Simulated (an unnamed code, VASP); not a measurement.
**One calculation of AlNi3, two programs**

```
CELL_PARAMETERS angstrom
4.12202 0.00000 0.00000
-2.06101 3.56978 0.00000
0.00000 0.00000 4.44776
ATOMIC_POSITIONS crystal
Al 0.00000 0.00000 0.00000
Ni 0.00000 0.00000 0.50000
Ni 0.33333 0.66667 0.00000
Ni 0.66667 0.33333 0.00000
```

Alike in both runs: task single point; functional PBE; k mesh 15 × 15 × 10; no spin polarisation; Hubbard terms Ni d U = 1.0 eV.

|  | VASP | unnamed code |
| --- | --- | --- |
| version | VASP 6.6.1 | unnamed code |
| potentials or method | VASP PAW PBE potentials, release 64 (Al, Ni) | scalar-relativistic, plane waves, PAW |
| plane-wave cutoff (eV) | 600 | 420 |
| occupations | gaussian, width 0.1 eV | gaussian, width 0.15 eV |
| valence electrons in the cell | 33 | 57 |

VASP gave:

- gap on the k mesh at the Fermi level (eV): none
- pressure (GPa): -0.8
- traceless stress, the component that is largest in VASP (GPa): 0.30

Question: Estimate the unnamed code's values.

Answer: gap on the k mesh at the Fermi level (eV): none; pressure (GPa): -0.3; traceless stress, the component that is largest in VASP (GPa): 0.02.

The programs project onto different local orbitals, so the same U acts differently, and such runs can settle in different states. A gap of «none» marks a metal or a gap that the smearing closes. VASP's potentials hold 33 valence electrons a cell and the unnamed code's 57, so a difference there can come from the potentials and not from the codes. The unnamed code's warnings: filled band counts differ across k points.

Cost of the runs:

|  | VASP | unnamed code |
| --- | --- | --- |
| wall time | not given | 64 s |
| run on | 1 core | 1 thread |
| processor | Intel Xeon 8259CL | not recorded |
| launch command | `mpirun -np 1 vasp_std > vasp.out` | `dft run input.yaml --threads 1 --pin off --max-ram 2560MiB --backend cpu --events-out ev --progress --plain --runs-dir out` |

Each time is that of a single run on a host shared with other jobs, which can slow it. A run may also have computed things that aren't shown. The unnamed code was a development build. These times show the scale of the cost.
